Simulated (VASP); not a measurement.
# KCl (Fm-3m) in VASP: single point with LDA

Aim: the single point of KCl with LDA.

All numbers are computed with VASP 6.6.1; they aren't measurements. Logs are shortened: lines on timing, memory, paths and dates and some standing lists are left out, and cuts for length are marked.

**1. The cell of the first run**

Symmetry: Fm-3m, No. 225, cubic system. The conventional cell has a = 6.312 Å, b = 6.312 Å, c = 6.312 Å, α = 90.00°, β = 90.00°, γ = 90.00°. Within 4.2 Å of K (site symmetry m-3m) lie 6 Cl at 3.16 Å. Within 4.2 Å of Cl (site symmetry m-3m) lie 6 K at 3.16 Å.

**2. Single point, LDA**

File INCAR:

```
  ALGO = Normal
  EDIFF = 1E-6
  ENCUT = 500
  GGA_COMPAT = False
  ISIF = 2
  ISMEAR = 0
  LASPH = True
  LCHARG = True
  LELF = True
  LREAL = False
  LVHAR = True
  LWAVE = False
  NBANDS = 15
  NELM = 120
  PREC = Accurate
  SIGMA = 0.1
```

File KPOINTS:

```
k-points
0
Gamma
  6 6 6
```

File POSCAR:

```
KCl
1.0
    0.0000000000      3.1561000000      3.1561000000
    3.1561000000      0.0000000000      3.1561000000
    3.1561000000      3.1561000000      0.0000000000
K Cl
1 1
Direct
    0.0000000000      0.0000000000      0.0000000000
    0.5000000000      0.5000000000      0.5000000000
```

Potentials or basis: VASP PAW LDA potentials, release 64 (K_sv, Cl).

Started as:

```
> cat potpaw_LDA.64/K_sv/POTCAR potpaw_LDA.64/Cl/POTCAR > POTCAR
> mpirun -np 1 vasp_std > vasp.out
```

OUTCAR:

```text
EDIFF = 1E-6
   ENCUT = 500
   ISIF = 2
   ISMEAR = 0
   LASPH = True
   LREAL = False
   NELM = 120
   PREC = Accurate

 ion  position               nearest neighbor table
   1  0.000  0.000  0.000-   2 3.16   2 3.16   2 3.16   2 3.16   2 3.16   2 3.16
   2  0.500  0.500  0.500-   1 3.16   1 3.16   1 3.16   1 3.16   1 3.16   1 3.16

  LATTYP: Found a face centered cubic cell.
 ALAT       =     6.3122000000

  Lattice vectors:

 A1 = (   0.0000000000,   3.1561000000,   3.1561000000)
 A2 = (   3.1561000000,   0.0000000000,   3.1561000000)
 A3 = (   3.1561000000,   3.1561000000,   0.0000000000)

Analysis of symmetry for initial positions (statically):
=====================================================================
 Subroutine PRICEL returns:
 Original cell was already a primitive cell.

 Routine SETGRP: Setting up the symmetry group for a
 face centered cubic supercell.

 Subroutine GETGRP returns: Found 48 space group operations
 (whereof 48 operations were pure point group operations)
 out of a pool of 48 trial point group operations.

The static configuration has the point symmetry O_h .

Analysis of symmetry for dynamics (positions and initial velocities):
=====================================================================
 Subroutine PRICEL returns:
 Original cell was already a primitive cell.

 Routine SETGRP: Setting up the symmetry group for a
 face centered cubic supercell.

 Subroutine GETGRP returns: Found 48 space group operations
 (whereof 48 operations were pure point group operations)
 out of a pool of 48 trial point group operations.

The dynamic configuration has the point symmetry O_h .

 Subroutine INISYM returns: Found 48 space group operations
 (whereof 48 operations are pure point group operations),
 and found     1 'primitive' translations

----------------------------------------------------------------------------------------

                                     Primitive cell

  volume of cell :      62.8756

  direct lattice vectors                    reciprocal lattice vectors
     0.000000000  3.156100000  3.156100000    -0.158423371  0.158423371  0.158423371
     3.156100000  0.000000000  3.156100000     0.158423371 -0.158423371  0.158423371
     3.156100000  3.156100000  0.000000000     0.158423371  0.158423371 -0.158423371

  length of vectors
     4.463399424  4.463399424  4.463399424     0.274397327  0.274397327  0.274397327

  position of ions in fractional coordinates (direct lattice)
     0.000000000  0.000000000  0.000000000
     0.500000000  0.500000000  0.500000000

  ion indices of the primitive-cell ions
   primitive index   ion index
                 1           1
                 2           2

[... 77 lines left out ...]
   ISMEAR =     0;   SIGMA  =   0.10  broadening in eV -4-tet -1-fermi 0-gaus
   EFERMI_NEDOS =   21; number of points for ismear=-14 and -15
   IALGO  =     38    algorithm
   IMIX   =      4    mixing-type and parameters
     AMIX     =   0.40;   BMIX     =  1.00
     AMIX_MAG =   1.60;   BMIX_MAG =  1.00
  volume/ion in A,a.u.               =      31.44       212.15
  Fermi-wavevector in a.u.,A,eV,Ry     =   1.037419  1.960437 14.643101  1.076238
  Thomas-Fermi vector in A             =   2.171856
   LORBIT       =      0    0 simple, 1 ext, 2 COOP (PROOUT), +10 PAW based schemes
   GGA     = CA    functional components
   LHFCALC =     F    Hartree Fock is set to
   AEXX    =    0.0000 exact exchange contribution
   IVDW    =     0    specifies the selected vdW correction
   LEPSILON=     F    determine dielectric tensor
   LRPA    =     F    only Hartree local field effects (RPA)
 non-spin polarized calculation
 Gauss-broadening in eV      SIGMA  =   0.10
  energy-cutoff  :      500.00
  volume of cell :       62.88
 maximum number of plane-waves:      1639
 NGX is ok and might be reduce to    36

 number of electron      15.9999998 magnetization

 Free energy of the ion-electron system (eV)
  ---------------------------------------------------
  ext. energy  EPLUGINS =         0.00000000
  ---------------------------------------------------
  free energy    TOTEN  =        -7.36267783 eV

  energy without entropy =       -7.36267783  energy(sigma->0) =       -7.36267783

 E-fermi :  -1.6723     XC(G=0):  -8.0727

 val. band max:       -2.1196163181   @ k =   0.0000   0.0000   0.0000
 cond. band min:       2.5976530417   @ k =   0.0000   0.0000   0.0000
 fundamental gap:      4.7172693598
 Fermi energy:        -1.6723251854

 k-point     1 :       0.0000    0.0000    0.0000
  band No.  band energies     occupation
      1     -28.9731      2.00000
      2     -14.1353      2.00000
      3     -12.6706      2.00000
      4     -12.6706      2.00000
      5     -12.6706      2.00000
      6      -2.1196      2.00000
      7      -2.1196      2.00000
      8      -2.1196      2.00000
      9       2.5977      0.00000
     10       5.9610      0.00000
     11       5.9610      0.00000
     12       5.9610      0.00000
     13       6.8885      0.00000
     14       6.8885      0.00000
[... 257 lines left out ...]
      2     -14.1065      2.00000
      3     -12.7985      2.00000
      4     -12.7525      2.00000
      5     -12.6158      2.00000
      6      -2.7226      2.00000
      7      -2.5632      2.00000
      8      -2.4975      2.00000
      9       4.7816      0.00000
     10       6.4219      0.00000
     11       6.5606      0.00000
     12       7.7445      0.00000
     13       8.5982      0.00000
     14       9.3795      0.00000
     15       9.8599      0.00000

------------------------ aborting loop because EDIFF is reached ----------------------------------------

  FORCE on cell =-STRESS in cart. coord.  units (eV):
  Direction    XX          YY          ZZ          XY          YZ          ZX
  --------------------------------------------------------------------------------------
  -------------------------------------------------------------------------------------
  Total       -0.8075053     -0.8075053     -0.8075053      0.0000000     -0.0000000     -0.0000000
  in kB      -20.5766034    -20.5766034    -20.5766034      0.0000000     -0.0000000     -0.0000000
  external PRESSURE =     -20.5766034 kB  Pullay stress =       0.0000000 kB

 VOLUME and BASIS-vectors are now :
 -----------------------------------------------------------------------------
  energy-cutoff  :      500.00
  volume of cell :       62.88
      direct lattice vectors                 reciprocal lattice vectors
     0.000000000  3.156100000  3.156100000    -0.158423371  0.158423371  0.158423371
     3.156100000  0.000000000  3.156100000     0.158423371 -0.158423371  0.158423371
     3.156100000  3.156100000  0.000000000     0.158423371  0.158423371 -0.158423371

 POSITION                                       TOTAL-FORCE (eV/Angst)
 -----------------------------------------------------------------------------------
      0.00000      0.00000      0.00000        -0.000000     -0.000000     -0.000000
      3.15610      3.15610      3.15610         0.000000      0.000000      0.000000
 -----------------------------------------------------------------------------------
    total drift:                                0.000000      0.000000      0.000000

  FREE ENERGIE OF THE ION-ELECTRON SYSTEM (eV)
  ---------------------------------------------------
  free  energy   TOTEN  =        -7.3626778271 eV

  energy  without entropy=       -7.3626778271  energy(sigma->0) =       -7.36267783
```

Run time: 14 s. Hardware: 1 thread of AMD EPYC 7R13 (Zen 3), shared host; peak memory 0.14 GiB.

Results:

| Quantity | Value |
| --- | --- |
| Free energy | -7.3627 eV |
| Pressure | -2.1 GPa |
| Band gap on the k mesh | 4.72 eV |
